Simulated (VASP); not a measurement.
Cu: single point with LDA

Cu:

```xyz
1
Lattice="-1.4307 1.4307 1.2280 1.4307 -1.4307 1.2280 1.4307 1.4307 -1.2280" Properties=species:S:1:pos:R:3 pbc="T T T"
Cu    0.0000    0.0000    0.0000
```

| Quantity | Value |
| --- | --- |
| Program | VASP 6.6.1 |
| Task | single point |
| Functional | LDA |
| Potentials or basis | VASP PAW LDA potentials, release 64 (Cu) |
| Cutoff | 520 eV |
| k mesh | 24 × 24 × 24 |
| Occupations | gaussian, width 0.15 eV |
| Spin | no spin polarisation |
| Dipole correction | no |
| Further INCAR settings | ALGO = Fast; EDIFF = 1e-06; NBANDS = 12 |

```json
{"Pressure": "21.8 GPa", "Band gap on the k mesh": "zero (an odd number of electrons rules out a gap without spin polarisation)"}
```

Stress tensor (GPa, compression positive):
```
19.25  0.00  0.00
 0.00 19.25  0.00
 0.00  0.00 26.77
```

Levels at points of the mesh, in eV from the Fermi level:
```
           k point  band 4  band 5  band 6  band 7  band 8  band 9
(0.00, 0.00, 0.00)   -3.40   -3.05   -2.15   24.52   24.52   29.21
(0.50, 0.00, 0.00)   -1.89   -1.57   -0.48    6.00   17.64   18.05
(0.50, 0.50, 0.00)   -2.52   -1.85   -1.61    4.09   21.88   23.31
(0.50, 0.50, 0.50)   -1.79   -1.62    6.83    6.83   13.36   13.57
```

Run time: 110 s on 1 thread of AMD EPYC 7R13 Processor (Zen 3), with other jobs on the host, peak memory 0.19 GiB.

Caveat: the stress differs along the axes, from 19 to 27 GPa.
